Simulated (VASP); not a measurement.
# Si (I4_1/amd) in VASP: further runs

Si is run at these levels: PBE, r2SCAN, HSE06; tasks: single point.

Everything below comes from runs of VASP 6.6.1. Logs are shortened: lines on timing, memory, paths and dates and some standing lists are left out, and cuts for length are marked.

## 1. The cell of the first run

Symmetry: I4_1/amd, No. 141, tetragonal system. Conventional cell: a = 3.695 Å, b = 3.695 Å, c = 5.605 Å, α = 90.00°, β = 90.00°, γ = 90.00°. Within 3.1 Å of Si (site symmetry -4m2) lie 4 Si at 2.32 Å.

## 2. Single point, PBE (epitaxial xy strain -4.0%)

Input file INCAR:

```
SYSTEM = Si
PREC     = Accurate       ! precision mode
ENCUT    = 520            ! plane-wave cutoff, eV
EDIFF    = 1E-6           ! SCF threshold, eV
ISMEAR   = -1             ! smearing method
SIGMA    = 0.02           ! smearing width, eV
LREAL    = .False.        ! projectors in reciprocal space
LASPH    = .True.         ! aspherical terms in the spheres
NELM     = 60             ! most SCF steps
ALGO     = Normal         ! electronic algorithm
ISIF     = 2              ! what is computed and relaxed
LWAVE    = .False.        ! write WAVECAR
LCHARG   = .False.        ! write CHGCAR
GGA      = PE             ! functional
NBANDS   = 11             ! bands
```

Input file KPOINTS:

```
regular mesh
0
Gamma
  8 8 8
  0 0 0
```

Input file POSCAR:

```
Si
1.0
    0.0000000000      2.6124175046      2.8022852681
    2.6124175046      0.0000000000      2.8022852681
    2.6124175046      2.6124175046      0.0000000000
Si
2
Direct
    0.0000000000      0.0000000000      0.0000000000
    0.2500000000      0.2500000000      0.2500000000
```

Potentials or basis: VASP PAW PBE potentials, release 64 (Si).

Launch:

```bash
cat potpaw_PBE.64/Si/POTCAR > POTCAR
mpirun -np 1 vasp_std > vasp.out
```

OUTCAR:

```text
SYSTEM = Si
   PREC = Accurate
   ENCUT = 520
   EDIFF = 1E-6
   ISMEAR = -1
   LREAL = .False.
   LASPH = .True.
   NELM = 60
   ISIF = 2
   GGA = PE

 ion  position               nearest neighbor table
   1  0.000  0.000  0.000-   2 2.32   2 2.32   2 2.32   2 2.32
   2  0.250  0.250  0.250-   1 2.32   1 2.32   1 2.32   1 2.32

  LATTYP: Found a body centered tetragonal cell.
 ALAT       =     3.6945162656
 C/A-ratio  =     1.5169971204

  Lattice vectors:

 A1 = (  -2.6124175046,   0.0000000000,   2.8022852681)
 A2 = (   2.6124175046,   0.0000000000,   2.8022852681)
 A3 = (   0.0000000000,   2.6124175046,  -2.8022852681)

Analysis of symmetry for initial positions (statically):
=====================================================================
 Subroutine PRICEL returns:
 Original cell was already a primitive cell.

 Routine SETGRP: Setting up the symmetry group for a
 body centered tetragonal supercell.

 Subroutine GETGRP returns: Found 16 space group operations
 (whereof  8 operations were pure point group operations)
 out of a pool of 16 trial point group operations.

The static configuration has the point symmetry D_2d.
 The point group associated with its full space group is D_4h.

Analysis of symmetry for dynamics (positions and initial velocities):
=====================================================================
 Subroutine PRICEL returns:
 Original cell was already a primitive cell.

 Routine SETGRP: Setting up the symmetry group for a
 body centered tetragonal supercell.

 Subroutine GETGRP returns: Found 16 space group operations
 (whereof  8 operations were pure point group operations)
 out of a pool of 16 trial point group operations.

The dynamic configuration has the point symmetry D_2d.
 The point group associated with its full space group is D_4h.

 Subroutine INISYM returns: Found 16 space group operations
 (whereof  8 operations are pure point group operations),
 and found     1 'primitive' translations

----------------------------------------------------------------------------------------

                                     Primitive cell

  volume of cell :      38.2497

  direct lattice vectors                    reciprocal lattice vectors
     0.000000000  2.612417505  2.802285268    -0.191393603  0.191393603  0.178425803
     2.612417505  0.000000000  2.802285268     0.191393603 -0.191393603  0.178425803
     2.612417505  2.612417505  0.000000000     0.191393603  0.191393603 -0.178425803

  length of vectors
     3.831126198  3.831126198  3.694516266     0.324189436  0.324189436  0.324189436

  position of ions in fractional coordinates (direct lattice)
     0.000000000  0.000000000  0.000000000
     0.250000000  0.250000000  0.250000000

  ion indices of the primitive-cell ions
   primitive index   ion index
                 1           1
                 2           2

----------------------------------------------------------------------------------------

 KPOINTS: regular mesh

Automatic generation of k-mesh.
 Grid dimensions read from file:
 generate k-points for:    8    8    8

 Generating k-lattice:

  Cartesian coordinates                     Fractional coordinates (reciprocal lattice)
    -0.023924200  0.023924200  0.022303225     0.125000000 -0.000000000  0.000000000
     0.023924200 -0.023924200  0.022303225    -0.000000000  0.125000000  0.000000000
     0.023924200  0.023924200 -0.022303225     0.000000000  0.000000000  0.125000000

  Length of vectors
     0.040523679  0.040523679  0.040523679

  Shift w.r.t. Gamma in fractional coordinates (k-lattice)
     0.000000000  0.000000000  0.000000000

 Subroutine IBZKPT returns following result:
 ===========================================

 Found     59 irreducible k-points:

 Following reciprocal coordinates:
            Coordinates               Weight
  0.000000  0.000000  0.000000      1.000000
  0.125000  0.000000  0.000000      8.000000
  0.250000  0.000000  0.000000      8.000000
  0.375000  0.000000  0.000000      8.000000
  0.500000  0.000000  0.000000      4.000000
  0.125000  0.125000  0.000000      2.000000
[... 16 lines left out ...]
  0.250000  0.000000  0.125000     16.000000
  0.375000  0.000000  0.125000     16.000000
 [... further k-points ...]
   k-points           NKPTS =     59   k-points in BZ     NKDIM =     59   number of bands    NBANDS=     11
   number of dos      NEDOS =    301   number of ions     NIONS =      2
   total plane-waves  NPLWV =  21952
   dimension x,y,z NGX =    28 NGY =   28 NGZ =   28
   dimension x,y,z NGXF=    56 NGYF=   56 NGZF=   56
   ions per type =               2
   NGX,Y,Z   is equivalent  to a cutoff of  12.15, 12.15, 12.60 a.u.
   NGXF,Y,Z  is equivalent  to a cutoff of  24.30, 24.30, 25.20 a.u.
 SYSTEM =  Si
   PREC   = accura    normal or accurate (medium, high low for compatibility)
   ISTART =      0    job   : 0-new  1-cont  2-samecut
   ICHARG =      2    charge: 1-file 2-atom 10-const
   ISPIN  =      1    spin polarized calculation?
   LNONCOLLINEAR =      F non collinear calculations
   LSORBIT =      F    spin-orbit coupling
   LASPH  =      T    aspherical Exc in radial PAW
   ENCUT  =  520.0 eV  38.22 Ry    6.18 a.u.   7.12  7.12  6.87*2*pi/ulx,y,z
   NELM   =     60;   NELMIN=  2; NELMDL= -5     # of ELM steps
   EDIFF  = 0.1E-05   stopping-criterion for ELM
   LREAL  =      F    real-space projection
   EDIFFG = 0.1E-04   stopping-criterion for IOM
   NSW    =      0    number of steps for IOM
   IBRION =     -1    ionic relax: 0-MD 1-quasi-New 2-CG
   NFREE  =      0    steps in history (QN), initial steepest desc. (CG)
   ISIF   =      2    stress and relaxation
   ISYM   =      2    0-nonsym 1-usesym 2-fastsym
   POTIM  = 0.5000    time-step for ionic-motion
   TEBEG  =    0.0;   TEEND  =   0.0 temperature during run
   PSTRESS=    0.0 pullay stress
   NELECT =       8.0000    total number of electrons
   NUPDOWN=      -1.0000    fix difference up-down
   EMIN   =  10.00;   EMAX   =-10.00  energy-range for DOS
   EFERMI =   0.00;   METHOD = LEGACY
   ISMEAR =    -1;   SIGMA  =   0.02  broadening in eV -4-tet -1-fermi 0-gaus
   EFERMI_NEDOS =   21; number of points for ismear=-14 and -15
   IALGO  =     38    algorithm
   IMIX   =      4    mixing-type and parameters
     AMIX     =   0.40;   BMIX     =  1.00
     AMIX_MAG =   1.60;   BMIX_MAG =  1.00
  volume/ion in A,a.u.               =      19.12       129.06
  Fermi-wavevector in a.u.,A,eV,Ry     =   0.971767  1.836374 12.848415  0.944332
  Thomas-Fermi vector in A             =   2.102011
   LORBIT       =      0    0 simple, 1 ext, 2 COOP (PROOUT), +10 PAW based schemes
   GGA     = PE    functional components
   LHFCALC =     F    Hartree Fock is set to
   AEXX    =    0.0000 exact exchange contribution
   IVDW    =     0    specifies the selected vdW correction
   LEPSILON=     F    determine dielectric tensor
   LRPA    =     F    only Hartree local field effects (RPA)
 non-spin polarized calculation
  energy-cutoff  :      520.00
  volume of cell :       38.25
 maximum number of plane-waves:      1050
   NGX = 15   NGY = 15   NGZ = 13

 number of electron       8.0000000 magnetization

 Free energy of the ion-electron system (eV)
  ---------------------------------------------------
  ext. energy  EPLUGINS =         0.00000000
  ---------------------------------------------------
  free energy    TOTEN  =       -10.75185154 eV

  energy without entropy =      -10.75179938  energy(sigma->0) =      -10.75182546

 E-fermi :   6.5611     XC(G=0):  -9.5944

 val. band max:        6.4950959893   @ k =   0.0000   0.0000   0.0000
 cond. band min:       6.6414465709   @ k =   0.3750   0.0000   0.3750
 fundamental gap:      0.1463505816
 Fermi energy:         6.5610889264

 k-point     1 :       0.0000    0.0000    0.0000
  band No.  band energies     occupation
      1      -5.9719      2.00000
      2       5.9440      2.00000
      3       6.4951      1.92883
      4       6.4951      1.92883
      5       8.8335      0.00000
      6       8.8335      0.00000
      7       9.0732      0.00000
      8      10.1272      0.00000
      9      13.3749      0.00000
     10      14.4539      0.00000
     11      14.7281      0.00000

 k-point     2 :       0.1250    0.0000    0.0000
  band No.  band energies     occupation
      1      -5.7590      2.00000
      2       4.6675      2.00000
      3       5.8208      2.00000
      4       6.2260      2.00000
      5       8.8343      0.00000
      6       9.2918      0.00000
      7       9.4890      0.00000
      8      11.3616      0.00000
      9      13.0501      0.00000
     10      14.0895      0.00000
     11      15.2626      0.00000

 k-point     3 :       0.2500    0.0000    0.0000
  band No.  band energies     occupation
      1      -5.1368      2.00000
      2       2.2964      2.00000
      3       5.2426      2.00000
      4       5.8074      2.00000
      5       8.3469      0.00000
      6       9.8523      0.00000
      7       9.9587      0.00000
      8      13.1427      0.00000
      9      13.7108      0.00000
     10      13.7870      0.00000
     11      15.5815      0.00000

 k-point     4 :       0.3750    0.0000    0.0000
  band No.  band energies     occupation
      1      -4.1972      2.00000
      2       0.2004      2.00000
      3       4.8457      2.00000
      4       5.5322      2.00000
      5       7.9327      0.00000
      6       9.6990      0.00000
      7      10.0201      0.00000
      8      14.3331      0.00000
      9      14.8246      0.00000
     10      14.9971      0.00000
     11      16.6103      0.00000
[... 239 lines left out ...]
 k-point    22 :       0.1250    0.0000    0.1250
  band No.  band energies     occupation
      1      -5.6759      2.00000
      2       5.1811      2.00000
      3       5.1930      2.00000
      4       5.5280      2.00000
      5       8.2068      0.00000
      6       9.8342      0.00000
      7      10.4278      0.00000
      8      10.9714      0.00000
      9      13.3254      0.00000
     10      14.0124      0.00000
     11      15.6573      0.00000

 k-point    23 :       0.2500    0.0000    0.1250
  band No.  band energies     occupation
      1      -5.1759      2.00000
      2       3.0563      2.00000
      3       4.7428      2.00000
      4       5.1865      2.00000
      5       8.2954      0.00000
      6      10.0271      0.00000
      7      10.9889      0.00000
      8      11.2089      0.00000
      9      14.0488      0.00000
     10      14.6355      0.00000
     11      16.5702      0.00000

 k-point    24 :       0.3750    0.0000    0.1250
  band No.  band energies     occupation
      1      -4.3144      2.00000
      2       0.8838      2.00000
      3       4.3305      2.00000
      4       4.7560      2.00000
      5       8.3696      0.00000
      6      10.0640      0.00000
      7      10.9570      0.00000
      8      11.6771      0.00000
      9      15.5899      0.00000
     10      15.8672      0.00000
     11      17.0588      0.00000

 [... further k-points ...]
[... 5 lines left out ...]
  --------------------------------------------------------------------------------------
  -------------------------------------------------------------------------------------
  Total        2.1959622      2.1959622      0.3787214      0.0000000      0.0000000      0.0000000
  in kB       91.9830775     91.9830775     15.8636431      0.0000000      0.0000000      0.0000000
  external PRESSURE =      66.6099327 kB  Pullay stress =       0.0000000 kB

 VOLUME and BASIS-vectors are now :
 -----------------------------------------------------------------------------
  energy-cutoff  :      520.00
  volume of cell :       38.25
      direct lattice vectors                 reciprocal lattice vectors
     0.000000000  2.612417505  2.802285268    -0.191393603  0.191393603  0.178425803
     2.612417505  0.000000000  2.802285268     0.191393603 -0.191393603  0.178425803
     2.612417505  2.612417505  0.000000000     0.191393603  0.191393603 -0.178425803

 POSITION                                       TOTAL-FORCE (eV/Angst)
 -----------------------------------------------------------------------------------
      0.00000      0.00000      0.00000         0.000000      0.000000      0.000000
      1.30621      1.30621      1.40114        -0.000000     -0.000000     -0.000000
 -----------------------------------------------------------------------------------
    total drift:                                0.000000      0.000000     -0.000000

  FREE ENERGIE OF THE ION-ELECTRON SYSTEM (eV)
  ---------------------------------------------------
  free  energy   TOTEN  =       -10.7518515394 eV

  energy  without entropy=      -10.7517993831  energy(sigma->0) =      -10.75182546
```

Run time: 14 s. Hardware: 1 thread of Intel Xeon 6975P-C, shared host; peak memory 0.16 GiB.

Results:

| Property | Result |
| --- | --- |
| Free energy | -10.7519 eV |
| Pressure | 6.7 GPa |
| Band gap on the k mesh | 0.15 eV, indirect (least direct gap 2.34 eV) |

Caveat: the cell differs from its parent crystal (epitaxial xy strain -4.0%).

(Part 1 of 2 ends here.)
